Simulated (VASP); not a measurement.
Here is a VASP 6.6.1 calculation.

INCAR

```
SYSTEM = Nd2AlSe3
  ALGO = Normal
  EDIFF = 1E-6
  ENCUT = 520
  GGA = PE
  ISIF = 2
  ISMEAR = 0
  LASPH = .TRUE.
  LCHARG = .FALSE.
  LREAL = .FALSE.
  LWAVE = .FALSE.
  NBANDS = 34
  NELM = 80
  PREC = Accurate
  SIGMA = 0.1
```

The input KPOINTS:

```
k-points
0
G
  3 3 4
  0 0 0
```

File POSCAR:

```
Nd2AlSe3
1.0
    6.6878850500      0.0000000000      0.0000000000
   -3.3439425300      5.7918783500      0.0000000000
    0.0000000000      0.0000000000      3.9252398400
Nd Al Se
2 1 3
Direct
    0.6666666700      0.3333333300      0.5000000000
    0.3333333300      0.6666666700      0.5000000000
    0.0000000000      0.0000000000      0.5000000000
    0.0000000000      0.5000000000      0.0000000000
    0.5000000000      0.5000000000      0.0000000000
    0.5000000000      0.0000000000      0.0000000000
```

Potentials or basis: VASP PAW PBE potentials, release 64 (Nd, Al, Se).

Launch:

```sh
$ cat potpaw_PBE.64/Nd/POTCAR potpaw_PBE.64/Al/POTCAR potpaw_PBE.64/Se/POTCAR > POTCAR
$ mpirun -np 1 vasp_std > vasp.out
```

(1) What does it give for the pressure?

## Answers

(1) 7.4 GPa.

Caveat: the k points lie up to 0.40 Å⁻¹ apart; the run has no spin polarisation.

The PBE single point behind this (6 atoms in its input) took 3.1 min (wall time) on one MPI rank of Intel Xeon 6975P-C (Granite Rapids). The host was shared with other jobs, which can slow a run.
